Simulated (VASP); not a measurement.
InPd, 2 atoms in the cell. Symmetry: Cmmm, No. 65, orthorhombic system. Conventional cell: a = 4.604 Å, b = 4.650 Å, c = 3.272 Å, α = 90.00°, β = 90.00°, γ = 90.00°. In (site symmetry mmm) has 8 Pd at 2.82 to 2.84 Å and 6 In at 3.27 Å within 3.7 Å. Pd (site symmetry mmm) has 8 In at 2.82 to 2.84 Å and 6 Pd at 3.27 Å within 3.7 Å. 

```yaml
Program: VASP 6.6.1
Task: single point
Functional: PBE
Potentials_or_basis: VASP PAW PBE potentials, release 64 (In_d, Pd)
Cutoff: 500 eV
k_mesh: 7 × 7 × 7
Occupations: fermi-dirac, width 0.05 eV
Spin: no spin polarisation
Dipole_correction: no
Further_INCAR_settings: ALGO = Normal; EDIFF = 1e-06; NBANDS = 18
```

Potentials or basis: VASP PAW PBE potentials, release 64 (In_d, Pd).

Launch:

```bash
$ cat potpaw_PBE.64/In_d/POTCAR potpaw_PBE.64/Pd/POTCAR > POTCAR
$ mpirun -np 1 vasp_std > vasp.out
```

Hardware: 1 thread of Intel Xeon 8259CL, on a shared host.

Q: Estimate the wall time of this run.

A: Wall time 33 s on 1 thread of Intel Xeon 8259CL, with other jobs on the host, peak memory 0.17 GiB. Counts: scf iterations 12, k points 64.
